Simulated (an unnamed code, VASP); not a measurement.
## GaN in VASP and in the unnamed code

```
Ga N
1.0
     3.18000    0.00000    0.00000
    -1.59000    2.75396    0.00000
     0.00000    0.00000    5.16600
Ga N
2 2
Direct
  0.33333 0.66667 0.00000
  0.66667 0.33333 0.50000
  0.35437 0.67719 0.39078
  0.68770 0.34385 0.89078
```

Change from the starting cell: all N atoms moved -0.100 Å, as atom 3 towards its neighbour atom 4 (N) at 3.169 Å.

Alike in both runs: task single point; functional r2SCAN; k mesh 12 × 12 × 6; occupations gaussian, width 0.05 eV; no spin polarisation.

```csv
,VASP,unnamed code
version,VASP 6.6.1,unnamed code
potentials or method,"VASP PAW PBE potentials, release 64 (Ga_d, N)","scalar-relativistic, plane waves, PAW"
plane-wave cutoff (eV),520,500
valence electrons in the cell,36,36
```

```csv
,VASP,unnamed code,unnamed code less VASP
gap on the k mesh at the Fermi level (eV),2.29,2.29,+0.003
least direct gap on the mesh (eV),2.29,2.29,+0.003
pressure (GPa),3.1,2.0,-1.11
"traceless stress, the component that is largest in VASP (GPa)",-4.59,-4.31,+0.275
rms of the force components (eV/Å),0.699,0.685,-0.0142
```

VASP's potentials were made for PBE, not for r2SCAN. Atom by atom the forces differ by 0.015 eV/Å (rms over components). With one functional, cell and mesh, what is left measures potentials, basis and numerics.

Cost of the runs:

- unnamed code: 41 s of wall time on 1 thread of an Intel Xeon at 2.7 GHz, started by `dft run input.yaml --threads 1 --pin off --max-ram 2560MiB --backend cpu --events-out ev --progress --plain --runs-dir out`.

Each time is that of a single run on a host shared with other jobs, which can slow it. A run may also have computed things that aren't shown. The unnamed code was a development build. These times show the scale of the cost.
